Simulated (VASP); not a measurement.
## Pt: relaxation of cell and atoms with r2SCAN

Pt:

```
Pt
1.0
     1.96090    1.96090    0.00000
    -1.96090    1.96090    0.00000
     0.00000    1.96090    1.96090
Pt
1
Direct
  0.00000 0.00000 0.00000
```

| Item | Value |
| --- | --- |
| Program | VASP 6.6.1 |
| Task | relaxation of cell and atoms |
| Functional | r2SCAN |
| Potentials or basis | VASP PAW PBE potentials, release 64 (Pt) |
| Cutoff | 550 eV |
| k mesh | 14 × 14 × 14 |
| Occupations | fermi-dirac, width 0.08 eV |
| Spin | no spin polarisation |
| Dipole correction | no |
| Further INCAR settings | ALGO = Normal; EDIFF = 1e-07; IBRION = 2; EDIFFG = -0.002; NSW = 100; ISIF = 3 |

| Quantity | Value |
| --- | --- |
| Relaxed volume | 15.33 Å³/atom |
| Relaxed cell | a = 2.789 Å, b = 2.789 Å, c = 2.789 Å, α = 60.00°, β = 60.00°, γ = 90.00° |
| Space group after relaxing (to 0.1 Å) | Fm-3m (No. 225) |
| Energy gained by relaxing | 3.7 meV/atom |
| Ionic steps | 14 |
| Pressure after relaxing | 0.0 GPa |
| Band gap on the k mesh | zero (bands 5 and 6 overlap by 2.32 eV) |

The path:
```tsv
step	energy change (eV)	largest force (eV/Å)	pressure (GPa)	volume (Å³)
1	0.0000	0.0000	4.80	15.08
2	0.0246	0.0000	-11.41	16.09
3	-0.0037	0.0000	-0.06	15.34
4	-0.0037	0.0000	0.03	15.33
5	-0.0037	0.0000	0.03	15.33
6	-0.0037	0.0000	0.03	15.33
7	-0.0037	0.0000	0.03	15.33
8	-0.0037	0.0000	0.03	15.33
9	-0.0037	0.0000	0.03	15.33
10	-0.0037	0.0000	0.03	15.33
11	-0.0037	0.0000	0.03	15.33
12	-0.0037	0.0000	0.03	15.33
13	-0.0037	0.0000	0.02	15.33
14	-0.0037	0.0000	0.02	15.33
```

Final structure:
```
Pt
1.0
     1.97186    1.97186    0.00000
    -1.97186    1.97186    0.00000
     0.00000    1.97186    1.97186
Pt
1
Direct
  0.00000 0.00000 0.00000
```

Levels at points of the mesh, in eV from the Fermi level:
| k point | band 3 | band 4 | band 5 | band 6 | band 7 | band 8 |
| --- | --- | --- | --- | --- | --- | --- |
| (0.00, 0.00, 0.00) | -3.80 | -3.80 | -1.70 | -1.70 | 15.54 | 20.61 |
| (0.50, 0.00, 0.00) | -3.90 | -0.22 | 0.03 | 0.03 | 6.04 | 15.18 |
| (0.50, 0.50, 0.00) | -0.05 | 0.52 | 0.52 | 1.99 | 9.17 | 11.98 |

Run time: 5.6 min on 1 thread of Intel Xeon 8481C (shared host), peak memory 0.17 GiB.

Caveat: the PAW data sets were made with another functional, which shifts forces and pressure a little; spin-orbit coupling is left out, which moves the levels of the heavy elements. Zero-point motion and thermal expansion aren't in these numbers.
